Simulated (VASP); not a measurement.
Runs of VASP 6.6.1 on PbSe. It takes space group P6_3/mmc (No. 194, hexagonal). The conventional cell has a = 5.174 Å, b = 5.174 Å, c = 6.213 Å, α = 90.00°, β = 90.00°, γ = 120.00°. Pb (site symmetry -6m2) has 5 Se at 2.99 to 3.11 Å within 3.9 Å. Se (site symmetry -6m2) has 5 Pb at 2.99 to 3.11 Å within 3.9 Å. 

```tsv
level	k mesh	share of exact exchange	screening parameter	gap on the mesh (eV)	pressure (GPa)
HSE06	6 × 6 × 2	0.25	0.2079 1/Å	1.69	0.6
PBE-based global hybrid with 15 % exact exchange	6 × 6 × 2	0.15	-	(a)	(c)
HSE06	6 × 6 × 2, shifted	0.25	0.2079 1/Å	2.44	-0.8
PBE-based screened hybrid with 75 % exact exchange	6 × 6 × 2	0.75	0.3 1/Å	2.47	(b)
```

Alike in all rows: task single point; potentials or basis VASP PAW PBE potentials, release 64 (Pb_d, Se); no spin polarisation; cell as given; cutoff (eV) 520; smearing gaussian 0.01 eV.

Task: Estimate the missing entries.

Result: (a) 1.84; (b) -0.6; (c) 0.9.

Caveats: all runs use coarse meshes; the PAW data sets were made with another functional, which shifts forces and pressure a little; spin-orbit coupling is left out, which moves the levels of the heavy elements; a shifted mesh leaves out Γ, where band edges can lie (at least some runs).

A k mesh can miss the band edges, and the runs leave out spin-orbit coupling on Pb, Se.

Time and hardware: 4 timed runs behind this (inputs of 4 atoms) took 23 to 49 min of wall time each, on 4 MPI ranks of Intel Xeon Platinum 8259CL (Skylake/Cascade Lake) or Intel Xeon Platinum 8488C (Sapphire Rapids). Launch command: `mpirun -np 4 vasp_std > vasp.out`. The hosts were shared with other jobs.
